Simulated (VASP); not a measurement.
# Al3GaSb4 (P1) in VASP: single point with PBEsol

Aim: the single point of Al3GaSb4 with PBEsol.

All numbers are computed with VASP 6.6.1; they aren't measurements. Logs are shortened: lines on timing, memory, paths and dates and some standing lists are left out, and cuts for length are marked.

### 1 The cell of the first run

The typed cell holds 16 atoms: a = 8.692 Å, b = 8.692 Å, c = 8.692 Å, α = 60.00°, β = 60.00°, γ = 60.00°.

### 2 Single point, PBEsol

The input, INCAR:

```
SYSTEM = Al3GaSb4
PREC     = Accurate       ! precision mode
ENCUT    = 500            ! plane-wave cutoff, eV
EDIFF    = 1E-6           ! SCF threshold, eV
ISMEAR   = -1             ! smearing method
SIGMA    = 0.05           ! smearing width, eV
LREAL    = .False.        ! projectors in reciprocal space
LASPH    = .True.         ! aspherical terms in the spheres
NELM     = 120            ! most SCF steps
ALGO     = Normal         ! electronic algorithm
ISIF     = 2              ! what is computed and relaxed
LWAVE    = .False.        ! write WAVECAR
LCHARG   = .False.        ! write CHGCAR
GGA      = PS             ! functional
NBANDS   = 56             ! bands
ISYM     = 0            
GGA_COMPAT= .False.
```

The input, KPOINTS:

```
Automatic mesh
0
Gamma
  1 1 1
  0.25 0.25 0.25
```

The input, POSCAR:

```
Al3GaSb4
1.0
    0.0000000000      6.1462840000      6.1462840000
    6.1462840000      0.0000000000      6.1462840000
    6.1462840000      6.1462840000      0.0000000000
Al Sb Ga
6 8 2
Direct
    0.0015560000      0.0028920000      0.9947550000
    0.4962170000      0.5009360000      0.5027470000
    0.4971680000      0.5028140000      0.9980590000
    0.0038920000      0.4961170000      0.0027540000
    0.5026820000      0.0009070000      0.5000840000
    0.4958590000      0.0003800000      0.0053550000
    0.1233620000      0.1255720000      0.1255290000
    0.6237400000      0.6298640000      0.6214510000
    0.1209070000      0.1247130000      0.6275700000
    0.6291780000      0.6201130000      0.1257750000
    0.1245430000      0.6278810000      0.1254970000
    0.6269250000      0.1199440000      0.6267820000
    0.6263340000      0.1251220000      0.1223840000
    0.1255900000      0.6207630000      0.6256380000
    0.9921930000      0.9990820000      0.5035610000
    0.0015040000      0.4952200000      0.5034870000
```

Potentials or basis: VASP PAW PBE potentials, release 64 (Al, Sb, Ga_d).

Run with:

```bash
> cat potpaw_PBE.64/Al/POTCAR potpaw_PBE.64/Sb/POTCAR potpaw_PBE.64/Ga_d/POTCAR > POTCAR
> mpirun -np 1 vasp_std > vasp.out
```

OUTCAR:

```text
SYSTEM = Al3GaSb4
   PREC = Accurate
   ENCUT = 500
   EDIFF = 1E-6
   ISMEAR = -1
   LREAL = .False.
   LASPH = .True.
   NELM = 120
   ISIF = 2
   GGA = PS
   ISYM = 0

 ion  position               nearest neighbor table
   1  0.002  0.003  0.995-   9 2.61  11 2.66  13 2.66   7 2.66
   2  0.496  0.501  0.503-  14 2.63   8 2.66  10 2.68  12 2.70
   3  0.497  0.503  0.998-  11 2.64   8 2.67  10 2.68  13 2.68
   4  0.004  0.496  0.003-   7 2.63  10 2.66  11 2.66  14 2.68
   5  0.503  0.001  0.500-  12 2.63   8 2.63  13 2.68   9 2.71
   6  0.496  0.000  0.005-  13 2.64   7 2.64  12 2.69  10 2.70
[... 8 lines left out ...]
  15  0.992  0.999  0.504-  12 2.59   7 2.68   9 2.69  14 2.69
  16  0.002  0.495  0.503-   9 2.63  14 2.64   8 2.68  11 2.68

IMPORTANT INFORMATION: All symmetrisations will be switched off!
NOSYMM: (Re-)initialisation of all symmetry stuff for point group C_1.

----------------------------------------------------------------------------------------

                                     Primitive cell

  volume of cell :     464.3740

  direct lattice vectors                    reciprocal lattice vectors
     0.000000000  6.146284000  6.146284000    -0.081349967  0.081349967  0.081349967
     6.146284000  0.000000000  6.146284000     0.081349967 -0.081349967  0.081349967
     6.146284000  6.146284000  0.000000000     0.081349967  0.081349967 -0.081349967

  length of vectors
     8.692158191  8.692158191  8.692158191     0.140902276  0.140902276  0.140902276

  position of ions in fractional coordinates (direct lattice)
     0.001556000  0.002892000  0.994755000
     0.496217000  0.500936000  0.502747000
     0.497168000  0.502814000  0.998059000
     0.003892000  0.496117000  0.002754000
     0.502682000  0.000907000  0.500084000
     0.495859000  0.000380000  0.005355000
[... 8 lines left out ...]
     0.992193000  0.999082000  0.503561000
     0.001504000  0.495220000  0.503487000

  ion indices of the primitive-cell ions
   primitive index   ion index
                 1           1
                 2           2
                 3           3
                 4           4
                 5           5
                 6           6
[... 8 lines left out ...]
                15          15
                16          16

----------------------------------------------------------------------------------------

 KPOINTS: Automatic mesh

Automatic generation of k-mesh.
 Grid dimensions read from file:
 generate k-points for:    1    1    1

 Generating k-lattice:

  Cartesian coordinates                     Fractional coordinates (reciprocal lattice)
    -0.081349967  0.081349967  0.081349967     1.000000000  0.000000000  0.000000000
     0.081349967 -0.081349967  0.081349967     0.000000000  1.000000000  0.000000000
     0.081349967  0.081349967 -0.081349967     0.000000000  0.000000000  1.000000000

  Length of vectors
     0.140902276  0.140902276  0.140902276

  Shift w.r.t. Gamma in fractional coordinates (k-lattice)
     0.250000000  0.250000000  0.250000000

 Subroutine IBZKPT returns following result:
 ===========================================

 Found      4 irreducible k-points:

 Following reciprocal coordinates:
            Coordinates               Weight
  0.250000  0.250000  0.250000      2.000000
  0.250000  0.000000  0.000000      2.000000
  0.000000  0.000000 -0.250000      2.000000
  0.000000  0.250000  0.000000      2.000000
   k-points           NKPTS =      4   k-points in BZ     NKDIM =      4   number of bands    NBANDS=     56
   number of dos      NEDOS =    301   number of ions     NIONS =     16
   total plane-waves  NPLWV = 262144
   dimension x,y,z NGX =    64 NGY =   64 NGZ =   64
   dimension x,y,z NGXF=   128 NGYF=  128 NGZF=  128
   ions per type =               6   8   2
   NGX,Y,Z   is equivalent  to a cutoff of  12.24, 12.24, 12.24 a.u.
   NGXF,Y,Z  is equivalent  to a cutoff of  24.48, 24.48, 24.48 a.u.
 SYSTEM =  Al3GaSb4
   PREC   = accura    normal or accurate (medium, high low for compatibility)
   ISTART =      0    job   : 0-new  1-cont  2-samecut
   ICHARG =      2    charge: 1-file 2-atom 10-const
   ISPIN  =      1    spin polarized calculation?
   LNONCOLLINEAR =      F non collinear calculations
   LSORBIT =      F    spin-orbit coupling
   LASPH  =      T    aspherical Exc in radial PAW
   ENCUT  =  500.0 eV  36.75 Ry    6.06 a.u.  15.85 15.85 15.85*2*pi/ulx,y,z
   NELM   =    120;   NELMIN=  2; NELMDL= -5     # of ELM steps
   EDIFF  = 0.1E-05   stopping-criterion for ELM
   LREAL  =      F    real-space projection
   EDIFFG = 0.1E-04   stopping-criterion for IOM
   NSW    =      0    number of steps for IOM
   IBRION =     -1    ionic relax: 0-MD 1-quasi-New 2-CG
   NFREE  =      0    steps in history (QN), initial steepest desc. (CG)
   ISIF   =      2    stress and relaxation
   ISYM   =      0    0-nonsym 1-usesym 2-fastsym
   POTIM  = 0.5000    time-step for ionic-motion
   TEBEG  =    0.0;   TEEND  =   0.0 temperature during run
   PSTRESS=    0.0 pullay stress
   NELECT =      84.0000    total number of electrons
   NUPDOWN=      -1.0000    fix difference up-down
   EMIN   =  10.00;   EMAX   =-10.00  energy-range for DOS
   EFERMI =   0.00;   METHOD = LEGACY
   ISMEAR =    -1;   SIGMA  =   0.05  broadening in eV -4-tet -1-fermi 0-gaus
   EFERMI_NEDOS =   21; number of points for ismear=-14 and -15
   IALGO  =     38    algorithm
   IMIX   =      4    mixing-type and parameters
     AMIX     =   0.40;   BMIX     =  1.00
     AMIX_MAG =   1.60;   BMIX_MAG =  1.00
  volume/ion in A,a.u.               =      29.02       195.86
  Fermi-wavevector in a.u.,A,eV,Ry     =   0.925860  1.749622 11.663141  0.857217
  Thomas-Fermi vector in A             =   2.051760
   LORBIT       =      0    0 simple, 1 ext, 2 COOP (PROOUT), +10 PAW based schemes
   GGA     = PS    functional components
   LHFCALC =     F    Hartree Fock is set to
   AEXX    =    0.0000 exact exchange contribution
   IVDW    =     0    specifies the selected vdW correction
   LEPSILON=     F    determine dielectric tensor
   LRPA    =     F    only Hartree local field effects (RPA)
 non-spin polarized calculation
  energy-cutoff  :      500.00
  volume of cell :      464.37
 maximum number of plane-waves:     11771
 NGX is ok and might be reduce to    64

 number of electron      84.0000000 magnetization

 Free energy of the ion-electron system (eV)
  ---------------------------------------------------
  ext. energy  EPLUGINS =         0.00000000
  ---------------------------------------------------
  free energy    TOTEN  =       -62.21179449 eV

  energy without entropy =      -62.21173650  energy(sigma->0) =      -62.21176550

 E-fermi :   5.1183     XC(G=0):  -8.8297

 val. band max:        4.5776413259   @ k =   0.2500   0.2500   0.2500
 cond. band min:       5.6342249163   @ k =   0.2500   0.2500   0.2500
 fundamental gap:      1.0565835904
 Fermi energy:         5.1182772965

 k-point     1 :       0.2500    0.2500    0.2500
  band No.  band energies     occupation
      1     -10.1213      2.00000
      2     -10.1137      2.00000
      3     -10.1116      2.00000
      4     -10.0861      2.00000
      5     -10.0845      2.00000
      6     -10.0828      2.00000
[... 46 lines left out ...]
     53       6.9892      0.00000
     54       7.9670      0.00000

 k-point     2 :       0.2500    0.0000    0.0000
  band No.  band energies     occupation
      1     -10.1217      2.00000
      2     -10.1143      2.00000
      3     -10.1120      2.00000
      4     -10.0850      2.00000
      5     -10.0846      2.00000
      6     -10.0826      2.00000
[... 46 lines left out ...]
     53       6.9688      0.00000
     54       7.9770      0.00000

 k-point     3 :       0.0000    0.0000   -0.2500
  band No.  band energies     occupation
      1     -10.1216      2.00000
      2     -10.1143      2.00000
      3     -10.1121      2.00000
      4     -10.0850      2.00000
      5     -10.0846      2.00000
      6     -10.0826      2.00000
[... 46 lines left out ...]
     53       6.9909      0.00000
     54       7.9799      0.00000

 k-point     4 :       0.0000    0.2500    0.0000
  band No.  band energies     occupation
      1     -10.1212      2.00000
      2     -10.1137      2.00000
      3     -10.1116      2.00000
      4     -10.0861      2.00000
      5     -10.0845      2.00000
      6     -10.0828      2.00000
[... 46 lines left out ...]
     53       7.0014      0.00000
     54       7.9719      0.00000
 [bands above 54 left out]

------------------------ aborting loop because EDIFF is reached ----------------------------------------

  FORCE on cell =-STRESS in cart. coord.  units (eV):
  Direction    XX          YY          ZZ          XY          YZ          ZX
  --------------------------------------------------------------------------------------
  -------------------------------------------------------------------------------------
  Total        7.9703849      7.8828466      7.9831720     -0.2543624      0.6425217     -0.0299225
  in kB       27.4993235     27.1972999     27.5434414     -0.8775978      2.2168203     -0.1032383
  external PRESSURE =      27.4133549 kB  Pullay stress =       0.0000000 kB

 VOLUME and BASIS-vectors are now :
 -----------------------------------------------------------------------------
  energy-cutoff  :      500.00
  volume of cell :      464.37
      direct lattice vectors                 reciprocal lattice vectors
     0.000000000  6.146284000  6.146284000    -0.081349967  0.081349967  0.081349967
     6.146284000  0.000000000  6.146284000     0.081349967 -0.081349967  0.081349967
     6.146284000  6.146284000  0.000000000     0.081349967  0.081349967 -0.081349967

 POSITION                                       TOTAL-FORCE (eV/Angst)
 -----------------------------------------------------------------------------------
      6.13182      6.12361      0.02734         0.231477      0.161491     -0.246176
      6.16892      6.13992      6.12879        -0.343394      0.131708      0.139261
      9.22479      9.19009      6.14617        -0.083404      0.180332      0.102084
      3.06620      0.04085      3.07320         0.106943     -0.185302      0.099215
      3.07923      6.16328      3.09520        -0.040044     -0.368059     -0.093777
      0.03525      3.08060      3.05003        -0.363857      0.136798     -0.029229
[... 8 lines left out ...]
      9.23567      9.19333     12.23894        -0.271730      0.274375      0.265166
      6.13834      3.10382      3.05301         0.053075     -0.288118      0.044096
 -----------------------------------------------------------------------------------
    total drift:                                0.000048      0.000026      0.000268

  FREE ENERGIE OF THE ION-ELECTRON SYSTEM (eV)
  ---------------------------------------------------
  free  energy   TOTEN  =       -62.2117944943 eV

  energy  without entropy=      -62.2117364991  energy(sigma->0) =      -62.21176550
```

It took 2.3 min on 1 thread of Intel Xeon 8481C, shared host; peak memory 0.6 GiB.

What came out:

| Item | Value |
| --- | --- |
| Free energy | -62.2118 eV |
| Pressure | 2.7 GPa |
| Largest force | 0.553 eV/Å |
| Band gap on the k mesh | 1.06 eV |

Forces on the atoms (eV/Å):
```
Al   0.231  0.161 -0.246
Al  -0.343  0.132  0.139
Al  -0.083  0.180  0.102
Al   0.107 -0.185  0.099
Al  -0.040 -0.368 -0.094
Al  -0.364  0.137 -0.029
Sb   0.034  0.114 -0.192
Sb  -0.098  0.184 -0.113
Sb  -0.440 -0.060  0.195
Sb   0.180 -0.125 -0.028
Sb   0.038  0.041 -0.124
Sb   0.527 -0.162 -0.044
Sb   0.204  0.022  0.045
Sb   0.266 -0.058 -0.021
Ga  -0.272  0.274  0.265
Ga   0.053 -0.288  0.044
```

Stress tensor (GPa, compression positive):
```
 2.75 -0.09 -0.01
-0.09  2.72  0.22
-0.01  0.22  2.75
```

Levels at points of the mesh, in eV from the valence-band top:
| k point | band 40 | band 41 | band 42 | band 43 | band 44 | band 45 |
| --- | --- | --- | --- | --- | --- | --- |
| (0.25, 0.25, 0.25) | -0.67 | -0.05 | 0.00 | 1.06 | 1.28 | 1.46 |

Caveat: the PAW data sets were made with another functional, which shifts forces and pressure a little; spin-orbit coupling is left out, which moves the levels of the heavy elements; a shifted mesh leaves out Γ, where band edges can lie. A k mesh can miss the band edges.
